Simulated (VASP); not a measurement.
# Mg12H (a cell with a defect) in VASP: further runs

The runs below take Mg12H (a cell with a defect) through relaxation of the atoms, with PBE.

All numbers are computed with VASP 6.6.1; they aren't measurements. Logs are shortened: lines on timing, memory, paths and dates and some standing lists are left out, and cuts for length are marked.

### Step 1. The cell of the first run

The cell holds a defect, 13 atoms: a = 6.420 Å, b = 9.630 Å, c = 5.213 Å, α = 90.00°, β = 90.00°, γ = 120.00°.

### Step 2. Relaxation of the atoms, PBE

Contents of INCAR:

```
PREC     = Accurate       # precision mode
ENCUT    = 520            # plane-wave cutoff, eV
EDIFF    = 1E-6           # SCF threshold, eV
ISMEAR   = 0              # smearing method
SIGMA    = 0.05           # smearing width, eV
LREAL    = False          # projectors in reciprocal space
LASPH    = True           # aspherical terms in the spheres
NELM     = 100            # most SCF steps
ALGO     = Normal         # electronic algorithm
ISIF     = 2              # what is computed and relaxed
LWAVE    = False          # write WAVECAR
LCHARG   = False          # write CHGCAR
GGA      = PE             # functional
IBRION   = 2              # ionic algorithm
NSW      = 80             # ionic steps
EDIFFG   = -0.03          # ionic threshold
```

Contents of KPOINTS:

```
regular mesh
0
Gamma
  3 2 3
```

Contents of POSCAR:

```
Mg12H
1.0
    6.4200000000      0.0000000000      0.0000000000
   -4.8150000000      8.3398250000      0.0000000000
    0.0000000000      0.0000000000      5.2130400000
Mg H
12 1
Direct
    0.0000000000      0.0000000000      0.0000000000
    0.1666666600      0.2222222100      0.5000000000
   -0.0000000100      0.3333333200      0.0000000000
    0.1666666500      0.5555555300      0.5000000000
   -0.0000000200      0.6666666400      0.0000000000
    0.1666666400      0.8888888500      0.5000000000
    0.5000000000      0.0000000000      0.0000000000
    0.6666666600      0.2222222100      0.5000000000
    0.4999999900      0.3333333200      0.0000000000
    0.6666666500      0.5555555300      0.5000000000
    0.4999999800      0.6666666400      0.0000000000
    0.6666666400      0.8888888500      0.5000000000
    0.3350647700      0.1171775200      0.7344261000
```

Potentials or basis: VASP PAW PBE potentials, release 64 (Mg, H).

Command:

```sh
$ cat potpaw_PBE.64/Mg/POTCAR potpaw_PBE.64/H/POTCAR > POTCAR
$ mpirun -np 1 vasp_std > vasp.out
```

OUTCAR:

```text
PREC = Accurate
   ENCUT = 520
   EDIFF = 1E-6
   ISMEAR = 0
   LREAL = False
   LASPH = True
   NELM = 100
   ISIF = 2
   GGA = PE
   IBRION = 2
   NSW = 80
   EDIFFG = -0.03

 ion  position               nearest neighbor table
   1  0.000  0.000  0.000-   2 3.20   2 3.20  12 3.20  12 3.20   6 3.20   6 3.20   7 3.21   7 3.21
                             9 3.21   3 3.21   5 3.21  11 3.21
   2  0.167  0.222  0.500-  13 2.19   1 3.20   1 3.20   9 3.20   9 3.20   3 3.20   3 3.20   8 3.21
                             8 3.21   4 3.21  10 3.21  12 3.21   6 3.21
   3  1.000  0.333  0.000-   4 3.20   4 3.20   8 3.20   8 3.20   2 3.20   2 3.20   9 3.21   9 3.21
                             7 3.21  11 3.21   1 3.21   5 3.21
   4  0.167  0.556  0.500-   3 3.20   3 3.20  11 3.20  11 3.20   5 3.20   5 3.20  10 3.21  10 3.21
                             2 3.21  12 3.21   6 3.21   8 3.21
   5  1.000  0.667  0.000-   6 3.20   6 3.20  10 3.20  10 3.20   4 3.20   4 3.20  11 3.21  11 3.21
                             9 3.21   3 3.21   1 3.21   7 3.21
   6  0.167  0.889  0.500-  13 2.26   5 3.20   5 3.20   7 3.20   7 3.20   1 3.20   1 3.20  12 3.21
                            12 3.21  10 3.21   4 3.21   8 3.21   2 3.21
   7  0.500  0.000  0.000-   8 3.20   8 3.20   6 3.20   6 3.20  12 3.20  12 3.20   1 3.21   1 3.21
                             3 3.21   9 3.21  11 3.21   5 3.21
   8  0.667  0.222  0.500-  13 2.21   7 3.20   7 3.20   3 3.20   3 3.20   9 3.20   9 3.20   2 3.21
                             2 3.21  10 3.21   4 3.21   6 3.21  12 3.21
   9  0.500  0.333  0.000-  10 3.20  10 3.20   2 3.20   2 3.20   8 3.20   8 3.20   3 3.21   3 3.21
                             1 3.21   5 3.21   7 3.21  11 3.21
  10  0.667  0.556  0.500-   9 3.20   9 3.20   5 3.20   5 3.20  11 3.20  11 3.20   4 3.21   4 3.21
                             8 3.21   6 3.21  12 3.21   2 3.21
  11  0.500  0.667  0.000-  12 3.20  12 3.20   4 3.20   4 3.20  10 3.20  10 3.20   5 3.21   5 3.21
                             3 3.21   9 3.21   7 3.21   1 3.21
  12  0.667  0.889  0.500-  11 3.20  11 3.20   1 3.20   1 3.20   7 3.20   7 3.20   6 3.21   6 3.21
                             4 3.21  10 3.21   2 3.21   8 3.21
  13  0.335  0.117  0.734-   2 2.19   8 2.21   6 2.26

  LATTYP: Found a simple monoclinic cell.
 ALAT       =     6.4200000000
 B/A-ratio  =     0.8120000000
 C/A-ratio  =     1.3228757108
 COS(beta)  =    -0.1889822286

  Lattice vectors:

 A1 = (   6.4200000000,   0.0000000000,   0.0000000000)
 A2 = (   0.0000000000,   0.0000000000,   5.2130400000)
 A3 = (  -1.6050000000,  -8.3398250000,   0.0000000000)

Analysis of symmetry for initial positions (statically):
=====================================================================
 Subroutine PRICEL returns:
 Original cell was already a primitive cell.

 Routine SETGRP: Setting up the symmetry group for a
 simple monoclinic supercell.

 Subroutine GETGRP returns: Found  1 space group operations
 (whereof  1 operations were pure point group operations)
 out of a pool of  4 trial point group operations.

The static configuration has the point symmetry C_1 .

Analysis of symmetry for dynamics (positions and initial velocities):
=====================================================================
 Subroutine PRICEL returns:
 Original cell was already a primitive cell.

 Routine SETGRP: Setting up the symmetry group for a
 simple monoclinic supercell.

 Subroutine GETGRP returns: Found  1 space group operations
 (whereof  1 operations were pure point group operations)
 out of a pool of  4 trial point group operations.

The dynamic configuration has the point symmetry C_1 .

 Subroutine INISYM returns: Found  1 space group operations
 (whereof  1 operations are pure point group operations),
 and found     1 'primitive' translations

----------------------------------------------------------------------------------------

                                     Primitive cell

  volume of cell :     279.1149

  direct lattice vectors                    reciprocal lattice vectors
     6.420000000  0.000000000  0.000000000     0.155763240  0.089929945  0.000000000
    -4.815000000  8.339825000  0.000000000     0.000000000  0.119906593  0.000000000
     0.000000000  0.000000000  5.213040000     0.000000000  0.000000000  0.191826650

  length of vectors
     6.420000000  9.630000313  5.213040000     0.179859895  0.119906593  0.191826650

  position of ions in fractional coordinates (direct lattice)
     0.000000000  0.000000000  0.000000000
     0.166666660  0.222222210  0.500000000
[... 51 lines left out ...]
|           W    W    AA    RRRRR   N    N  II  N    N   GGGG   !!!           |
|           W    W   A  A   R    R  NN   N  II  NN   N  G    G  !!!           |
|           W    W  A    A  R    R  N N  N  II  N N  N  G       !!!           |
|           W WW W  AAAAAA  RRRRR   N  N N  II  N  N N  G  GGG   !            |
|           WW  WW  A    A  R   R   N   NN  II  N   NN  G    G                |
|           W    W  A    A  R    R  N    N  II  N    N   GGGG   !!!           |
|                                                                             |
|     Your reciprocal lattice and k-lattice belong to different lattice       |
|     classes:                                                                |
|                                                                             |
|        The reciprocal lattice is simple monoclinic,                         |
|        whereas your k-lattice is hexagonal.                                 |
|                                                                             |
|     Results are often still useful ...                                      |
|                                                                             |
 -----------------------------------------------------------------------------

 Subroutine IBZKPT returns following result:
 ===========================================

 Found     10 irreducible k-points:

 Following reciprocal coordinates:
            Coordinates               Weight
  0.000000  0.000000  0.000000      1.000000
  0.333333  0.000000  0.000000      2.000000
  0.000000  0.500000  0.000000      1.000000
  0.333333  0.500000  0.000000      2.000000
  0.000000  0.000000  0.333333      2.000000
  0.333333  0.000000  0.333333      2.000000
 -0.333333  0.000000  0.333333      2.000000
  0.000000  0.500000  0.333333      2.000000
  0.333333  0.500000  0.333333      2.000000
 -0.333333  0.500000  0.333333      2.000000
   k-points           NKPTS =     10   k-points in BZ     NKDIM =     10   number of bands    NBANDS=     19
   number of dos      NEDOS =    301   number of ions     NIONS =     13
   total plane-waves  NPLWV = 138240
   dimension x,y,z NGX =    48 NGY =   72 NGZ =   40
   dimension x,y,z NGXF=    96 NGYF=  144 NGZF=   80
   ions per type =              12   1
   NGX,Y,Z   is equivalent  to a cutoff of  12.43, 12.43, 12.76 a.u.
   NGXF,Y,Z  is equivalent  to a cutoff of  24.86, 24.86, 25.51 a.u.
 SYSTEM =  unknown system
   PREC   = accura    normal or accurate (medium, high low for compatibility)
   ISTART =      0    job   : 0-new  1-cont  2-samecut
   ICHARG =      2    charge: 1-file 2-atom 10-const
   ISPIN  =      1    spin polarized calculation?
   LNONCOLLINEAR =      F non collinear calculations
   LSORBIT =      F    spin-orbit coupling
   LASPH  =      T    aspherical Exc in radial PAW
   ENCUT  =  520.0 eV  38.22 Ry    6.18 a.u.  11.94 17.91  9.69*2*pi/ulx,y,z
   NELM   =    100;   NELMIN=  2; NELMDL= -5     # of ELM steps
   EDIFF  = 0.1E-05   stopping-criterion for ELM
   LREAL  =      F    real-space projection
   EDIFFG = -.3E-01   stopping-criterion for IOM
   NSW    =     80    number of steps for IOM
   IBRION =      2    ionic relax: 0-MD 1-quasi-New 2-CG
   NFREE  =      1    steps in history (QN), initial steepest desc. (CG)
   ISIF   =      2    stress and relaxation
   ISYM   =      2    0-nonsym 1-usesym 2-fastsym
   POTIM  = 0.5000    time-step for ionic-motion
   TEBEG  =    0.0;   TEEND  =   0.0 temperature during run
   PSTRESS=    0.0 pullay stress
   NELECT =      25.0000    total number of electrons
   NUPDOWN=      -1.0000    fix difference up-down
   EMIN   =  10.00;   EMAX   =-10.00  energy-range for DOS
   EFERMI =   0.00;   METHOD = LEGACY
   ISMEAR =     0;   SIGMA  =   0.05  broadening in eV -4-tet -1-fermi 0-gaus
   EFERMI_NEDOS =   21; number of points for ismear=-14 and -15
   IALGO  =     38    algorithm
   IMIX   =      4    mixing-type and parameters
     AMIX     =   0.40;   BMIX     =  1.00
     AMIX_MAG =   1.60;   BMIX_MAG =  1.00
  volume/ion in A,a.u.               =      21.47       144.89
  Fermi-wavevector in a.u.,A,eV,Ry     =   0.732477  1.384180  7.299827  0.536522
  Thomas-Fermi vector in A             =   1.824949
   LORBIT       =      0    0 simple, 1 ext, 2 COOP (PROOUT), +10 PAW based schemes
   GGA     = PE    functional components
   LHFCALC =     F    Hartree Fock is set to
   AEXX    =    0.0000 exact exchange contribution
   IVDW    =     0    specifies the selected vdW correction
   LEPSILON=     F    determine dielectric tensor
   LRPA    =     F    only Hartree local field effects (RPA)
 conjugate gradient relaxation of ions
 non-spin polarized calculation
 Gauss-broadening in eV      SIGMA  =   0.05
  energy-cutoff  :      520.00
  volume of cell :      279.11
 maximum number of plane-waves:      7549
   NGX = 23   NGY = 35   NGZ = 19

--------------------------------------- Ionic step        1  -------------------------------------------

 number of electron      25.0000000 magnetization

 Free energy of the ion-electron system (eV)
  ---------------------------------------------------
  ext. energy  EPLUGINS =         0.00000000
  ---------------------------------------------------
  free energy    TOTEN  =       -20.70935742 eV

  energy without entropy =      -20.69574647  energy(sigma->0) =      -20.70255195

------------------------ aborting loop because EDIFF is reached ----------------------------------------

  FORCE on cell =-STRESS in cart. coord.  units (eV):
  Direction    XX          YY          ZZ          XY          YZ          ZX
  --------------------------------------------------------------------------------------
  -------------------------------------------------------------------------------------
  Total       -0.3258774     -0.2060984     -2.4408698      0.3738497     -0.1841507     -0.0370307
  in kB       -1.8706035     -1.1830477    -14.0110982      2.1459745     -1.0570634     -0.2125640
  external PRESSURE =      -5.6882498 kB  Pullay stress =       0.0000000 kB
[... 269 lines left out ...]
--------------------------------------- Ionic step        7  -------------------------------------------

 number of electron      25.0000000 magnetization

 Free energy of the ion-electron system (eV)
  ---------------------------------------------------
  ext. energy  EPLUGINS =         0.00000000
  ---------------------------------------------------
  free energy    TOTEN  =       -20.71638367 eV

  energy without entropy =      -20.70376712  energy(sigma->0) =      -20.71007540

 E-fermi :   2.5217     XC(G=0):  -8.5066

 val. band max:        2.5040364174   @ k =   0.3333   0.5000   0.0000
 cond. band min:       2.5912223136   @ k =   0.3333   0.5000   0.3333
 fundamental gap:      0.0871858962
 Fermi energy:         2.5216970495

 k-point     1 :       0.0000    0.0000    0.0000
  band No.  band energies     occupation
      1      -4.7923      2.00000
      2      -2.9803      2.00000
      3      -2.1394      2.00000
      4      -1.1851      2.00000
      5      -0.5734      2.00000
      6       0.0183      2.00000
[... 249 lines left out ...]
  FREE ENERGIE OF THE ION-ELECTRON SYSTEM (eV)
  ---------------------------------------------------
  free  energy   TOTEN  =       -20.7163836708 eV

  energy  without entropy=      -20.7037671250  energy(sigma->0) =      -20.71007540

 reached required accuracy - stopping structural energy minimisation
```

It took 4.7 min on 1 thread of Intel Xeon (Emerald Rapids), shared host; peak memory 0.4 GiB.

What came out:

```yaml
Free_energy: -20.7164 eV
Energy_gained_by_relaxing: 0.5 meV/atom
Ionic_steps: 7
Pressure_after_relaxing: -0.6 GPa
Largest_force_after_relaxing: 0.025 eV/Å
Band_gap_on_the_k_mesh: zero (an odd number of electrons rules out a gap without spin polarisation)
```

Forces on the atoms (eV/Å):
```
Mg   0.001  0.006  0.001
Mg  -0.002 -0.006 -0.004
Mg   0.000 -0.002 -0.009
Mg   0.000  0.008 -0.016
Mg   0.001 -0.001  0.010
Mg   0.002  0.000 -0.005
Mg  -0.001  0.010  0.002
Mg   0.000 -0.003 -0.001
Mg  -0.003 -0.001  0.000
Mg  -0.001  0.001 -0.013
Mg  -0.001 -0.004  0.013
Mg  -0.001  0.003  0.003
H    0.003 -0.013  0.022
```

The path:
| step | energy change (eV) | largest force (eV/Å) | pressure (GPa) |
| --- | --- | --- | --- |
| 1 | 0.0000 | 0.0833 | -0.57 |
| 2 | -0.0018 | 0.0686 | -0.57 |
| 3 | -0.0053 | 0.0390 | -0.57 |
| 4 | -0.0031 | 0.0703 | -0.55 |
| 5 | -0.0059 | 0.0351 | -0.57 |
| 6 | -0.0063 | 0.0327 | -0.57 |
| 7 | -0.0070 | 0.0254 | -0.57 |

Final structure:
```yaml
crystal:
  lattice:
    - [6.42000, 0.00000, 0.00000]
    - [-4.81500, 8.33982, 0.00000]
    - [0.00000, 0.00000, 5.21304]
  atoms:
    - { symbol: Mg, position: [0.99998, 0.99868, 0.00245] }
    - { symbol: Mg, position: [0.16823, 0.22330, 0.49533] }
    - { symbol: Mg, position: [0.00167, 0.33516, 0.99835] }
    - { symbol: Mg, position: [0.16700, 0.55459, 0.49858] }
    - { symbol: Mg, position: [0.00206, 0.66808, 0.99510] }
    - { symbol: Mg, position: [0.16890, 0.89054, 0.49867] }
    - { symbol: Mg, position: [0.49881, 0.99901, 0.00378] }
    - { symbol: Mg, position: [0.66620, 0.22350, 0.49653] }
    - { symbol: Mg, position: [0.49847, 0.33273, 0.00080] }
    - { symbol: Mg, position: [0.66556, 0.55526, 0.50384] }
    - { symbol: Mg, position: [0.49913, 0.66712, 0.00055] }
    - { symbol: Mg, position: [0.66468, 0.88719, 0.50134] }
    - { symbol: H, position: [0.33437, 0.11534, 0.73912] }
```

Caveat: the k points lie up to 0.40 Å⁻¹ apart, too coarse for converged energies and pressures of a metal.

### Step 3. Relaxation of the atoms, PBE

Contents of INCAR:

```
PREC = Accurate ; ENCUT = 520
EDIFF = 1E-6 ; ISMEAR = 0
SIGMA = 0.05 ; LREAL = False
LASPH = True ; NELM = 100
ALGO = Normal ; ISIF = 2
LWAVE = False ; LCHARG = False
GGA = PE ; IBRION = 2
NSW = 80 ; EDIFFG = -0.03
```

KPOINTS is that of step 2.

Contents of POSCAR:

```
Mg12H
1.0
    6.4200000000      0.0000000000      0.0000000000
   -4.8150000000      8.3398250000      0.0000000000
    0.0000000000      0.0000000000      5.2130400000
Mg H
12 1
Direct
    0.0000000000      0.0000000000      0.0000000000
    0.1666667000      0.2222222000      0.5000000000
    0.0000000000      0.3333333000      0.0000000000
    0.1666667000      0.5555556000      0.5000000000
    0.0000000000      0.6666667000      0.0000000000
    0.1666667000      0.8888889000      0.5000000000
    0.5000000000      0.0000000000      0.0000000000
    0.6666667000      0.2222222000      0.5000000000
    0.5000000000      0.3333333000      0.0000000000
    0.6666667000      0.5555556000      0.5000000000
    0.5000000000      0.6666667000      0.0000000000
    0.6666667000      0.8888889000      0.5000000000
    0.3371395000      0.1148264000      0.2480453000
```

Potentials or basis: VASP PAW PBE potentials, release 64 (Mg, H).

Command:

```sh
$ cat potpaw_PBE.64/Mg/POTCAR potpaw_PBE.64/H/POTCAR > POTCAR
$ mpirun -np 1 vasp_std > vasp.out
```

Run time: 2.2 min. Hardware: 1 thread of Intel Xeon 8481C, shared host; peak memory 0.4 GiB.

The run converged. Its results:

```
Free energy                  : -20.7160 eV
Energy gained by relaxing    : 0.4 meV/atom
Ionic steps                  : 3
Pressure after relaxing      : -0.6 GPa
Largest force after relaxing : 0.030 eV/Å
Band gap on the k mesh       : zero (an odd number of electrons rules out a gap without spin polarisation)
```

Forces in eV/Å, atoms in the order of the input:
```
Mg   0.004 -0.012 -0.014
Mg   0.002  0.005  0.020
Mg   0.000  0.016  0.014
Mg   0.005 -0.008  0.006
Mg   0.003  0.007  0.029
Mg   0.005  0.009  0.005
Mg  -0.001 -0.003 -0.021
Mg  -0.004  0.014  0.013
Mg  -0.004 -0.007 -0.006
Mg  -0.003 -0.004 -0.027
Mg  -0.006  0.008 -0.007
Mg   0.000 -0.014 -0.016
H   -0.002 -0.012  0.004
```

Stress tensor (GPa, compression positive):
```
-0.23  0.20  0.05
 0.20 -0.10  0.10
 0.05  0.10 -1.41
```

Step by step:
| step | energy change (eV) | largest force (eV/Å) | pressure (GPa) |
| --- | --- | --- | --- |
| 1 | 0.0000 | 0.0750 | -0.58 |
| 2 | -0.0016 | 0.0611 | -0.58 |
| 3 | -0.0047 | 0.0297 | -0.58 |

Final structure:
```xyz
13
Lattice="6.4200 0.0000 0.0000 -4.8150 8.3398 0.0000 0.0000 0.0000 5.2130" Properties=species:S:1:pos:R:3 pbc="T T T"
Mg   -4.8088    8.3362    5.2036
Mg    0.0056    1.8603    2.6179
Mg   -1.6006    2.7882    5.2113
Mg   -1.5995    4.6305    2.6086
Mg   -3.2050    5.5660    0.0092
Mg   -3.2046    7.4181    2.6119
Mg   -1.6104    8.3335    5.2016
Mg    3.2036    1.8573    2.6162
Mg    1.5998    2.7753    5.2068
Mg    1.5998    4.6281    2.5981
Mg   -0.0055    5.5622    5.2106
Mg   -0.0039    7.4056    2.6075
H     1.6110    0.9551    1.2938
```

Levels at points of the mesh, in eV from the Fermi level:
```tsv
k point	band 9	band 10	band 11	band 12	band 13	band 14	band 15	band 16	band 17	band 18
(0.00, 0.00, 0.00)	-1.21	-0.66	-0.10	0.14	0.38	0.58	0.64	1.33	1.84	1.86
(0.00, 0.50, 0.00)	-1.48	-1.07	-0.75	-0.62	-0.25	-0.09	1.13	1.84	2.17	2.21
```

Caveat: the k points lie up to 0.40 Å⁻¹ apart, too coarse for converged energies and pressures of a metal.

The gap in the log of VASP goes by the Fermi energy; the results here count the filled bands.